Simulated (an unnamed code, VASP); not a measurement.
## InPd in VASP and in the unnamed code

POSCAR

```
InPd
1.0
    3.2718847800      0.0000000000      0.0000000000
    0.0000000000      3.2718847800      0.0000000000
    0.0000000000      0.0000000000      3.2718847800
In Pd
1 1
Direct
    0.0000000000      0.0000000000      0.0000000000
    0.5000000000      0.5000000000      0.5000000000
```

The input INCAR.step1:

```
SYSTEM = InPd
PREC = Accurate
ENCUT = 600
EDIFF = 1E-5
ISMEAR = -1
SIGMA = 0.05
LREAL = .FALSE.
LASPH = .TRUE.
NELM = 80
ALGO = Normal
LWAVE = .TRUE.
LCHARG = .FALSE.
GGA = PE
NBANDS = 18
```

The input INCAR.step2:

```
SYSTEM = InPd
PREC = Accurate
ENCUT = 600
EDIFF = 1E-7
ISMEAR = -1
SIGMA = 0.05
LREAL = .FALSE.
LASPH = .TRUE.
NELM = 80
ALGO = Normal
ISIF = 3
LWAVE = .FALSE.
LCHARG = .FALSE.
GGA = PS
LHFCALC = .TRUE.
AEXX = 0.25
HFSCREEN = 0.207
PRECFOCK = Normal
IBRION = 2
NSW = 60
EDIFFG = -0.01
ISTART = 1
```

Contents of KPOINTS:

```
Automatic mesh
0
G
  4 4 4
  0 0 0
```

input

```
crystal:
  lattice:
    - [3.27188478, 0.0, 0.0]
    - [0.0, 3.27188478, 0.0]
    - [0.0, 0.0, 3.27188478]
  atoms:
    - { symbol: In, position: [0.0, 0.0, 0.0] }
    - { symbol: Pd, position: [0.5, 0.5, 0.5] }
hamiltonian:
  xc:
    exchange: hjs_pbesol
    correlation: pbesol
    exx: { coeff: 0.25, omega: 0.207 }
  pseudopotentials: { kind: paw }
kpoints:
  mp_grid: { grid: [4, 4, 4] }
scf:
  occupations: { method: fermi_dirac, width: 0.05 }
output:
  forces: true
  stress: true
  eigenvalues: true
  write_density: true
  write_potential: true
  elf: true
  volumetric_format: npy
relax:
  f_tol: 0.01
  max_steps: 40
  cell: { stress_tol: 0.05 }
```

Alike in both runs: task relaxation of cell and atoms; functional PBEsol-based screened hybrid with a share of 0.25 of exact exchange and HFSCREEN = 0.207; k mesh 4 × 4 × 4; occupations fermi-dirac, width 0.05 eV; no spin polarisation.

|  | VASP | unnamed code |
| --- | --- | --- |
| version | VASP 6.6.1 | unnamed code |
| potentials or method | VASP PAW PBE potentials, release 64 (In_d, Pd) | unnamed-code PAW |
| plane-wave cutoff (eV) | 600 | 420 |
| valence electrons in the cell | 23 | 31 |

|  | VASP | unnamed code | unnamed code less VASP |
| --- | --- | --- | --- |
| gap on the k mesh at the Fermi level, each at its own relaxed structure (eV) | none | none | - |
| relaxed volume (Å³/atom) | 16.91 | 16.85 | -0.060 |
| relaxed length of the cell vector where the two differ most in proportion (Å) | 3.234 | 3.230 | -0.0038 |

VASP's potentials were made for PBE, not for PBEsol-based screened hybrid. A gap of «none» marks a metal or a gap that the smearing closes. VASP's potentials hold 23 valence electrons a cell and the unnamed code's 31, so a difference there can come from the potentials and not from the codes.

The k mesh is coarse, so the values compare programs but aren't converged. Noted on the unnamed code's run: the plane-wave basis is chosen anew once the cell has moved, so the energies of steps on either side of that aren't comparable.

How long it took:

|  | VASP | unnamed code |
| --- | --- | --- |
| wall time | not given | 33 s |
| run on | 1 core | 2 threads |
| processor | Intel Xeon Platinum 8259CL (Skylake/Cascade Lake) | AMD EPYC 7R13 (Zen 3) |
| GPUs | none | 1 NVIDIA H100 GPU |
| launch command | `mpirun -np 1 vasp_std > vasp.out` | not recorded |

Each run was timed once on a shared host, so it is rough. The unnamed code's time covers its whole relaxation, of 5 steps. The unnamed code was a development build.
